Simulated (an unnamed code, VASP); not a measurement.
# One calculation of HfN, two programs

File INCAR:

```
SYSTEM = HfN
  ALGO = Normal
  EDIFF = 1E-7
  ENCUT = 520
  GGA = PS
  ISIF = 2
  ISMEAR = 0
  LASPH = .True.
  LCHARG = .False.
  LREAL = .False.
  LWAVE = .False.
  NBANDS = 40
  NELM = 80
  PREC = Accurate
  SIGMA = 0.15
```

File KPOINTS:

```
k-points
0
Gamma
  10 10 10
  0 0 0
```

File POSCAR:

```
HfN
1.0
    4.5180000000      0.0000000000      0.0000000000
    0.0000000000     -4.5180000000      0.0000000000
    0.0000000000      0.0000000000     -4.5180000000
Hf N
4 4
Direct
    0.0000000000      0.5000000000      0.5000000000
    0.5000000000      0.0000000000      0.5000000000
    0.5000000000      0.5000000000      0.0000000000
    0.0000000000      0.0000000000      0.0000000000
    0.5000000000      0.0000000000      0.0000000000
    0.0000000000      0.5000000000      0.0000000000
    0.0000000000      0.0000000000      0.5000000000
    0.5000000000      0.5000000000      0.5000000000
```

Input for the unnamed code:

```yaml
crystal:
  lattice:
    - [4.518, 0.0, 0.0]
    - [0.0, -4.518, 0.0]
    - [0.0, 0.0, -4.518]
  atoms:
    - { symbol: Hf, position: [0.0, 0.5, 0.5] }
    - { symbol: Hf, position: [0.5, 0.0, 0.5] }
    - { symbol: Hf, position: [0.5, 0.5, 0.0] }
    - { symbol: Hf, position: [0.0, 0.0, 0.0] }
    - { symbol: "N", position: [0.5, 0.0, 0.0] }
    - { symbol: "N", position: [0.0, 0.5, 0.0] }
    - { symbol: "N", position: [0.0, 0.0, 0.5] }
    - { symbol: "N", position: [0.5, 0.5, 0.5] }
basis:
  ecutwfc: 420
kpoints:
  mp_grid: { grid: [10, 10, 10] }
hamiltonian:
  xc: pbesol
scf:
  occupations: { method: gaussian, width: 0.15 }
output:
  forces: true
  stress: true
  eigenvalues: true
  write_density: true
  write_potential: true
  elf: true
  volumetric_format: npy
```

Alike in both runs: task single point; functional PBEsol; k mesh 10 × 10 × 10; occupations gaussian, width 0.15 eV; no spin polarisation.

|  | VASP | unnamed code |
| --- | --- | --- |
| version | VASP 6.6.1 | unnamed code |
| potentials or method | VASP PAW PBE potentials, release 64 (Hf_pv, N) | scalar-relativistic, plane waves, PAW |
| plane-wave cutoff (eV) | 520 | 420 |
| valence electrons in the cell | 60 | 124 |

```csv
,VASP,unnamed code,unnamed code less VASP
gap on the k mesh at the Fermi level (eV),none,none,-
pressure (GPa),-5.2,-3.0,+2.15
```

VASP's potentials were made for PBE, not for PBEsol. A gap of «none» marks a metal or a gap that the smearing closes. VASP's potentials hold 60 valence electrons a cell and the unnamed code's 124, so a difference there can come from the potentials and not from the codes.

Neither program's run includes spin-orbit coupling.

How long it took:

|  | unnamed code | VASP |
| --- | --- | --- |
| wall time | 14 s | not given |
| run on | 1 thread | 1 core |
| processor | Intel Xeon 6975P-C (Granite Rapids) | Intel Xeon 6975P-C (Granite Rapids) |
| launch command | `dft run input.yaml --threads 1 --pin off --max-ram 2560MiB --backend cpu --events-out ev --progress --plain --runs-dir out` | `mpirun -np 1 vasp_std > vasp.out` |

Each time is that of a single run on a host shared with other jobs, which can slow it. A run may also have computed things that aren't shown. The unnamed code was a development build. These times show the scale of the cost.
